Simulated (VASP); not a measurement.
# Al3Ga3N2 (P321) in VASP: single point with PBE

Aim: the single point of Al3Ga3N2 with PBE.

All numbers are computed with VASP 6.6.1; they aren't measurements. Logs are shortened: lines on timing, memory, paths and dates and some standing lists are left out, and cuts for length are marked.

## 1. The cell of the first run

It takes space group P321 (No. 150, trigonal). Conventional cell: a = 5.213 Å, b = 5.213 Å, c = 5.236 Å, α = 90.00°, β = 90.00°, γ = 120.00°. Al (site symmetry 2) has 2 N at 1.86 Å within 2.5 Å. Ga (site symmetry 2) has 4 N at 2.75 to 3.56 Å and 6 Ga at 3.00 to 3.02 Å and 6 Al at 3.11 to 3.20 Å within 3.6 Å. Within 2.5 Å of N (site symmetry 3) lie 3 Al at 1.86 Å.

## 2. Single point, PBE

INCAR reads:

```
PREC     = Accurate       # precision mode
ENCUT    = 600            # plane-wave cutoff, eV
EDIFF    = 1E-6           # SCF threshold, eV
ISMEAR   = 0              # smearing method
SIGMA    = 0.2            # smearing width, eV
LREAL    = F              # projectors in reciprocal space
LASPH    = T              # aspherical terms in the spheres
NELM     = 120            # most SCF steps
ALGO     = Normal         # electronic algorithm
ISIF     = 2              # what is computed and relaxed
LWAVE    = F              # write WAVECAR
LCHARG   = F              # write CHGCAR
GGA      = PE             # functional
NBANDS   = 39             # bands
GGA_COMPAT= F
```

KPOINTS reads:

```
Automatic mesh
0
Gamma
  4 4 3
```

POSCAR reads:

```
Al3Ga3N2
1.0
    5.2126542867      0.0000000000      0.0000000000
   -2.6063271433      4.5142910334      0.0000000000
    0.0000000000      0.0000000000      5.2363874887
Al Ga N
3 3 2
Direct
    0.0000000000      0.3135728670      0.0000000000
    0.3135728670      0.0000000000      0.0000000000
    0.6864271330      0.6864271330      0.0000000000
    0.3318335139      0.3318335139      0.5000000000
    0.6681664861      0.0000000000      0.5000000000
    0.0000000000      0.6681664861      0.5000000000
    0.3333333333      0.6666666667      0.0926845912
    0.6666666667      0.3333333333      0.9073154088
```

Potentials or basis: VASP PAW PBE potentials, release 64 (Al, Ga_d, N).

Started as:

```bash
$ cat potpaw_PBE.64/Al/POTCAR potpaw_PBE.64/Ga_d/POTCAR potpaw_PBE.64/N/POTCAR > POTCAR
$ mpirun -np 1 vasp_std > vasp.out
```

OUTCAR:

```text
PREC = Accurate
   ENCUT = 600
   EDIFF = 1E-6
   ISMEAR = 0
   LREAL = F
   LASPH = T
   NELM = 120
   ISIF = 2
   GGA = PE

 ion  position               nearest neighbor table
   1  0.000  0.314  0.000-   8 1.86   7 1.86   2 2.83   3 2.83   3 3.10   2 3.10   2 3.10   3 3.10
                             4 3.11   4 3.11   5 3.11   5 3.11
   2  0.314  0.000  0.000-   7 1.86   8 1.86   1 2.83   3 2.83   1 3.10   3 3.10   3 3.10   1 3.10
                             4 3.11   4 3.11   6 3.11   6 3.11
   3  0.686  0.686  0.000-   8 1.86   7 1.86   1 2.83   2 2.83   1 3.10   2 3.10   2 3.10   1 3.10
                             5 3.11   5 3.11   6 3.11   6 3.11
   4  0.332  0.332  0.500-   2 3.11   2 3.11   1 3.11   1 3.11
   5  0.668  0.000  0.500-   3 3.11   3 3.11   1 3.11   1 3.11
   6  0.000  0.668  0.500-   3 3.11   3 3.11   2 3.11   2 3.11
   7  0.333  0.667  0.093-   2 1.86   1 1.86   3 1.86
   8  0.667  0.333  0.907-   1 1.86   2 1.86   3 1.86

  LATTYP: Found a hexagonal cell.
 ALAT       =     5.2126542867
 C/A-ratio  =     1.0045529975

  Lattice vectors:

 A1 = (   5.2126542867,   0.0000000000,   0.0000000000)
 A2 = (  -2.6063271433,   4.5142910334,   0.0000000000)
 A3 = (   0.0000000000,   0.0000000000,   5.2363874887)

Analysis of symmetry for initial positions (statically):
=====================================================================
 Subroutine PRICEL returns:
 Original cell was already a primitive cell.

 Routine SETGRP: Setting up the symmetry group for a
 hexagonal supercell.

 Subroutine GETGRP returns: Found  6 space group operations
 (whereof  6 operations were pure point group operations)
 out of a pool of 24 trial point group operations.

The static configuration has the point symmetry D_3 .

Analysis of symmetry for dynamics (positions and initial velocities):
=====================================================================
 Subroutine PRICEL returns:
 Original cell was already a primitive cell.

 Routine SETGRP: Setting up the symmetry group for a
 hexagonal supercell.

 Subroutine GETGRP returns: Found  6 space group operations
 (whereof  6 operations were pure point group operations)
 out of a pool of 24 trial point group operations.

The dynamic configuration has the point symmetry D_3 .

 Subroutine INISYM returns: Found  6 space group operations
 (whereof  6 operations are pure point group operations),
 and found     1 'primitive' translations

----------------------------------------------------------------------------------------

                                     Primitive cell

  volume of cell :     123.2197

  direct lattice vectors                    reciprocal lattice vectors
     5.212654287  0.000000000  0.000000000     0.191840844  0.110759363  0.000000000
    -2.606327143  4.514291033  0.000000000     0.000000000  0.221518726  0.000000000
     0.000000000  0.000000000  5.236387489     0.000000000  0.000000000  0.190971352

  length of vectors
     5.212654287  5.212654287  5.236387489     0.221518726  0.221518726  0.190971352

  position of ions in fractional coordinates (direct lattice)
     0.000000000  0.313572867  0.000000000
     0.313572867  0.000000000  0.000000000
     0.686427133  0.686427133  0.000000000
     0.331833514  0.331833514  0.500000000
     0.668166486  0.000000000  0.500000000
     0.000000000  0.668166486  0.500000000
     0.333333333  0.666666667  0.092684591
     0.666666667  0.333333333  0.907315409

  ion indices of the primitive-cell ions
   primitive index   ion index
                 1           1
                 2           2
                 3           3
                 4           4
                 5           5
                 6           6
                 7           7
                 8           8

----------------------------------------------------------------------------------------

 KPOINTS: Automatic mesh

Automatic generation of k-mesh.
 Grid dimensions read from file:
 generate k-points for:    4    4    3

 Generating k-lattice:

  Cartesian coordinates                     Fractional coordinates (reciprocal lattice)
     0.047960211  0.027689841  0.000000000     0.250000000  0.000000000  0.000000000
     0.000000000  0.055379682  0.000000000     0.000000000  0.250000000  0.000000000
     0.000000000  0.000000000  0.063657117     0.000000000  0.000000000  0.333333333

  Length of vectors
     0.055379682  0.055379682  0.063657117

  Shift w.r.t. Gamma in fractional coordinates (k-lattice)
     0.000000000  0.000000000  0.000000000

 Subroutine IBZKPT returns following result:
 ===========================================

 Found      9 irreducible k-points:

 Following reciprocal coordinates:
            Coordinates               Weight
  0.000000  0.000000  0.000000      1.000000
  0.250000  0.000000  0.000000      6.000000
  0.500000  0.000000  0.000000      3.000000
  0.250000  0.250000  0.000000      6.000000
  0.000000  0.000000  0.333333      2.000000
  0.250000  0.000000  0.333333      6.000000
  0.000000  0.250000  0.333333      6.000000
  0.500000  0.000000  0.333333      6.000000
  0.250000  0.250000  0.333333     12.000000
   k-points           NKPTS =      9   k-points in BZ     NKDIM =      9   number of bands    NBANDS=     39
   number of dos      NEDOS =    301   number of ions     NIONS =      8
   total plane-waves  NPLWV =  74088
   dimension x,y,z NGX =    42 NGY =   42 NGZ =   42
   dimension x,y,z NGXF=    84 NGYF=   84 NGZF=   84
   ions per type =               3   3   2
   NGX,Y,Z   is equivalent  to a cutoff of  13.39, 13.39, 13.33 a.u.
   NGXF,Y,Z  is equivalent  to a cutoff of  26.79, 26.79, 26.67 a.u.
 SYSTEM =  unknown system
   PREC   = accura    normal or accurate (medium, high low for compatibility)
   ISTART =      0    job   : 0-new  1-cont  2-samecut
   ICHARG =      2    charge: 1-file 2-atom 10-const
   ISPIN  =      1    spin polarized calculation?
   LNONCOLLINEAR =      F non collinear calculations
   LSORBIT =      F    spin-orbit coupling
   LASPH  =      T    aspherical Exc in radial PAW
   ENCUT  =  600.0 eV  44.10 Ry    6.64 a.u.  10.41 10.41 10.46*2*pi/ulx,y,z
   NELM   =    120;   NELMIN=  2; NELMDL= -5     # of ELM steps
   EDIFF  = 0.1E-05   stopping-criterion for ELM
   LREAL  =      F    real-space projection
   EDIFFG = 0.1E-04   stopping-criterion for IOM
   NSW    =      0    number of steps for IOM
   IBRION =     -1    ionic relax: 0-MD 1-quasi-New 2-CG
   NFREE  =      0    steps in history (QN), initial steepest desc. (CG)
   ISIF   =      2    stress and relaxation
   ISYM   =      2    0-nonsym 1-usesym 2-fastsym
   POTIM  = 0.5000    time-step for ionic-motion
   TEBEG  =    0.0;   TEEND  =   0.0 temperature during run
   PSTRESS=    0.0 pullay stress
   NELECT =      58.0000    total number of electrons
   NUPDOWN=      -1.0000    fix difference up-down
   EMIN   =  10.00;   EMAX   =-10.00  energy-range for DOS
   EFERMI =   0.00;   METHOD = LEGACY
   ISMEAR =     0;   SIGMA  =   0.20  broadening in eV -4-tet -1-fermi 0-gaus
   EFERMI_NEDOS =   21; number of points for ismear=-14 and -15
   IALGO  =     38    algorithm
   IMIX   =      4    mixing-type and parameters
     AMIX     =   0.40;   BMIX     =  1.00
     AMIX_MAG =   1.60;   BMIX_MAG =  1.00
  volume/ion in A,a.u.               =      15.40       103.94
  Fermi-wavevector in a.u.,A,eV,Ry     =   1.273476  2.406521 22.065125  1.621741
  Thomas-Fermi vector in A             =   2.406297
   LORBIT       =      0    0 simple, 1 ext, 2 COOP (PROOUT), +10 PAW based schemes
   GGA     = PE    functional components
   LHFCALC =     F    Hartree Fock is set to
   AEXX    =    0.0000 exact exchange contribution
   IVDW    =     0    specifies the selected vdW correction
   LEPSILON=     F    determine dielectric tensor
   LRPA    =     F    only Hartree local field effects (RPA)
 non-spin polarized calculation
 Gauss-broadening in eV      SIGMA  =   0.20
  energy-cutoff  :      600.00
  volume of cell :      123.22
 maximum number of plane-waves:      4137
 NGX is ok and might be reduce to    42

 number of electron      58.0000027 magnetization

 Free energy of the ion-electron system (eV)
  ---------------------------------------------------
  ext. energy  EPLUGINS =         0.00000000
  ---------------------------------------------------
  free energy    TOTEN  =       -37.72308463 eV

  energy without entropy =      -37.66200963  energy(sigma->0) =      -37.69254713

 E-fermi :   6.4209     XC(G=0): -10.6035

 val. band max:        6.3975327537   @ k =   0.5000   0.0000   0.3333
 cond. band min:       6.4597173985   @ k =   0.2500   0.0000   0.3333
 fundamental gap:      0.0621846448
 Fermi energy:         6.4209097373

 k-point     1 :       0.0000    0.0000    0.0000
  band No.  band energies     occupation
      1      -9.6932      2.00000
      2      -8.5721      2.00000
      3      -8.5153      2.00000
      4      -8.4910      2.00000
      5      -8.4910      2.00000
      6      -8.4422      2.00000
[... 31 lines left out ...]
     38      10.7759      0.00000
     39      12.3870      0.00000

 k-point     2 :       0.2500    0.0000    0.0000
  band No.  band energies     occupation
      1      -9.5316      2.00000
      2      -8.6727      2.00000
      3      -8.5129      2.00000
      4      -8.5027      2.00000
      5      -8.4852      2.00000
      6      -8.4732      2.00000
[... 31 lines left out ...]
     38      11.2916      0.00000
     39      12.8957      0.00000

 k-point     3 :       0.5000    0.0000    0.0000
  band No.  band energies     occupation
      1      -9.2673      2.00000
      2      -8.8924      2.00000
      3      -8.5659      2.00000
      4      -8.5003      2.00000
      5      -8.4965      2.00000
      6      -8.4811      2.00000
[... 31 lines left out ...]
     38      11.8522      0.00000
     39      12.3590      0.00000

 k-point     4 :       0.2500    0.2500    0.0000
  band No.  band energies     occupation
      1      -9.2741      2.00000
      2      -8.8843      2.00000
      3      -8.5476      2.00000
      4      -8.5354      2.00000
      5      -8.5276      2.00000
      6      -8.4767      2.00000
[... 31 lines left out ...]
     38      11.9532      0.00000
     39      12.7278      0.00000

 k-point     5 :       0.0000    0.0000    0.3333
  band No.  band energies     occupation
      1      -9.6140      2.00000
      2      -8.6785      2.00000
      3      -8.5195      2.00000
      4      -8.4920      2.00000
      5      -8.4920      2.00000
      6      -8.4529      2.00000
[... 31 lines left out ...]
     38      12.2584      0.00000
     39      13.0696      0.00000

 k-point     6 :       0.2500    0.0000    0.3333
  band No.  band energies     occupation
      1      -9.4685      2.00000
      2      -8.7598      2.00000
      3      -8.5161      2.00000
      4      -8.5072      2.00000
      5      -8.4858      2.00000
      6      -8.4779      2.00000
[... 31 lines left out ...]
     38      11.9276      0.00000
     39      12.5052      0.00000

 k-point     7 :       0.0000    0.2500    0.3333
  band No.  band energies     occupation
      1      -9.4682      2.00000
      2      -8.7593      2.00000
      3      -8.5143      2.00000
      4      -8.5094      2.00000
      5      -8.4802      2.00000
      6      -8.4778      2.00000
[... 31 lines left out ...]
     38      11.5119      0.00000
     39      13.0848      0.00000

 k-point     8 :       0.5000    0.0000    0.3333
  band No.  band energies     occupation
      1      -9.2364      2.00000
      2      -8.9242      2.00000
      3      -8.5685      2.00000
      4      -8.4946      2.00000
      5      -8.4866      2.00000
      6      -8.4828      2.00000
[... 31 lines left out ...]
     38      11.9430      0.00000
     39      12.3959      0.00000

 k-point     9 :       0.2500    0.2500    0.3333
  band No.  band energies     occupation
      1      -9.2413      2.00000
      2      -8.9192      2.00000
      3      -8.5468      2.00000
      4      -8.5383      2.00000
      5      -8.5243      2.00000
      6      -8.4796      2.00000
[... 31 lines left out ...]
     38      11.8922      0.00000
     39      12.1939      0.00000

------------------------ aborting loop because EDIFF is reached ----------------------------------------

  FORCE on cell =-STRESS in cart. coord.  units (eV):
  Direction    XX          YY          ZZ          XY          YZ          ZX
  --------------------------------------------------------------------------------------
  -------------------------------------------------------------------------------------
  Total        0.0850748      0.0850748      0.2586552      0.0000000      0.0000000      0.0000000
  in kB        1.1061938      1.1061938      3.3631911      0.0000000      0.0000000      0.0000000
  external PRESSURE =       1.8585262 kB  Pullay stress =       0.0000000 kB

 VOLUME and BASIS-vectors are now :
 -----------------------------------------------------------------------------
  energy-cutoff  :      600.00
  volume of cell :      123.22
      direct lattice vectors                 reciprocal lattice vectors
     5.212654287  0.000000000  0.000000000     0.191840844  0.110759363  0.000000000
    -2.606327143  4.514291033  0.000000000     0.000000000  0.221518726  0.000000000
     0.000000000  0.000000000  5.236387489     0.000000000  0.000000000  0.190971352

 POSITION                                       TOTAL-FORCE (eV/Angst)
 -----------------------------------------------------------------------------------
     -0.81727      1.41556      0.00000         0.029856     -0.051713      0.000000
      1.63455      0.00000      0.00000        -0.059713      0.000000      0.000000
      1.78905      3.09873      0.00000         0.029856      0.051713      0.000000
      0.86487      1.49799      2.61819        -0.003075     -0.005327      0.000000
      3.48292      0.00000      2.61819         0.006151      0.000000      0.000000
     -1.74146      3.01630      2.61819        -0.003075      0.005327      0.000000
     -0.00000      3.00953      0.48533        -0.000000      0.000000      0.006501
      2.60633      1.50476      4.75106        -0.000000      0.000000     -0.006501
 -----------------------------------------------------------------------------------
    total drift:                               -0.000000     -0.000000     -0.000000

  FREE ENERGIE OF THE ION-ELECTRON SYSTEM (eV)
  ---------------------------------------------------
  free  energy   TOTEN  =       -37.7230846316 eV

  energy  without entropy=      -37.6620096287  energy(sigma->0) =      -37.69254713
```

Wall time 63 s (1 thread of Intel Xeon (Emerald Rapids), shared host); peak memory 0.27 GiB.

Results:

```yaml
Free_energy: -37.7231 eV
Pressure: 0.2 GPa
Largest_force: 0.060 eV/Å
Band_gap_on_the_k_mesh: zero (bands 29 and 30 overlap by 1.34 eV)
```

Forces in eV/Å, atoms in the order of the input:
```
Al   0.030 -0.052  0.000
Al  -0.060  0.000  0.000
Al   0.030  0.052  0.000
Ga  -0.003 -0.005  0.000
Ga   0.006  0.000  0.000
Ga  -0.003  0.005  0.000
N    0.000  0.000  0.007
N    0.000  0.000 -0.007
```

Stress tensor (GPa, compression positive):
```
0.11 0.00 0.00
0.00 0.11 0.00
0.00 0.00 0.34
```

Levels at points of the mesh, in eV from the Fermi level:
```csv
k point,band 25,band 26,band 27,band 28,band 29,band 30,band 31,band 32,band 33,band 34
"(0.00, 0.00, 0.00)",-2.46,-2.02,-2.02,-1.09,-0.58,-0.58,0.13,1.19,1.95,1.95
"(0.50, 0.00, 0.00)",-3.74,-3.17,-2.60,-1.46,-1.45,0.87,1.43,1.57,2.11,3.69
```

Caveat: the k points lie up to 0.40 Å⁻¹ apart, too coarse for converged energies and pressures of a metal.

The gap in the log of VASP goes by the Fermi energy; the results here count the filled bands.